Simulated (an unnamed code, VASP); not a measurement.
**Zn3Rh in VASP and in the unnamed code**

```
Zn Rh
1.0
    -1.80531    1.80531    3.94946
     1.80531   -1.80531    3.94946
     1.80531    1.80531   -3.94946
Zn Rh
3 1
Direct
  0.75000 0.25000 0.50000
  0.25000 0.75000 0.50000
  0.50000 0.50000 0.00000
  0.00000 0.00000 0.00000
```

Alike in both runs: functional LDA; k mesh 16 × 16 × 16; occupations fermi-dirac, width 0.15 eV; no spin polarisation.

The unnamed code relaxed the structure, and its values are those at the end. VASP's run is a single point on that final structure, the one shown.

|  | VASP | unnamed code |
| --- | --- | --- |
| version | VASP 6.6.1 | unnamed code |
| potentials or method | VASP PAW LDA potentials, release 64 (Zn, Rh_pv) | scalar-relativistic, plane waves, PAW |
| plane-wave cutoff (eV) | 500 | 420 |
| valence electrons in the cell | 51 | 53 |

VASP gave:

- gap on the k mesh at the Fermi level (eV): none
- pressure (GPa): 1.2

Problem. Estimate the unnamed code's values.

Solution. gap on the k mesh at the Fermi level (eV): none; pressure (GPa): 0.0.

LDA's correlation is that of Perdew and Zunger in VASP and of Perdew and Wang (1992) in the unnamed code. A gap of «none» marks a metal or a gap that the smearing closes. VASP's potentials hold 51 valence electrons a cell and the unnamed code's 53, so a difference there can come from the potentials and not from the codes.

How long it took:

- unnamed code: 146 s of wall time on 1 thread of an Arm Neoverse V2, started by `dft run input.yaml --threads 1 --pin off --max-ram 3072MiB --backend cpu --events-out ev --progress --plain --runs-dir out`.

Each time is that of a single run on a host shared with other jobs, which can slow it. The unnamed code's time covers its whole relaxation, of 5 steps. The unnamed code was a development build.
